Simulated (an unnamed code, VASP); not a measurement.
# Two plane-wave programs on Al3Pt2

```
Al Pt
1.0
     4.21250    0.00000    0.00000
    -2.10625    3.64813    0.00000
     0.00000    0.00000    5.18623
Al Pt
3 2
Direct
  0.00000 0.00000 0.00000
  0.33333 0.66667 0.64721
  0.66667 0.33333 0.35279
  0.33333 0.66667 0.16615
  0.66667 0.33333 0.83385
```

Alike in both runs: task single point; functional r2SCAN; k mesh 12 × 12 × 8; occupations gaussian, width 0.1 eV; no spin polarisation.

```csv
,VASP,unnamed code
version,VASP 6.6.1,unnamed code
potentials or method,"VASP PAW PBE potentials, release 64 (Al, Pt)","scalar-relativistic, plane waves, PAW"
plane-wave cutoff (eV),550,500
valence electrons in the cell,29,45
```

|  | VASP | unnamed code | unnamed code less VASP |
| --- | --- | --- | --- |
| gap on the k mesh at the Fermi level (eV) | none | none | - |
| pressure (GPa) | -0.2 | 0.0 | +0.22 |
| rms of the force components (eV/Å) | 0.006 | 0.001 | -0.0053 |

VASP's potentials were made for PBE, not for r2SCAN. Atom by atom the forces differ by 0.007 eV/Å (rms over components). A gap of «none» marks a metal or a gap that the smearing closes. The functional is the same, so the differences come from potentials, cutoffs and numerics. VASP's potentials hold 29 valence electrons a cell and the unnamed code's 45, so a difference there can come from the potentials and not from the codes.

Neither program's run includes spin-orbit coupling.

Run times:

|  | VASP | unnamed code |
| --- | --- | --- |
| wall time | not given | 5.5 min |
| run on | 1 core | 2 threads |
| processor | virtual AMD Turin | Intel Xeon at 2.5 GHz (Skylake/Cascade Lake) |
| launch command | `mpirun -np 1 vasp_std > vasp.out` | `dft run input.yaml --threads 2 --pin off --max-ram 5120MiB --backend cpu --events-out ev --progress --plain --runs-dir out` |

Each time is that of a single run on a shared host, so it is rough. A run may also have computed things that aren't shown. The unnamed code was a development build.
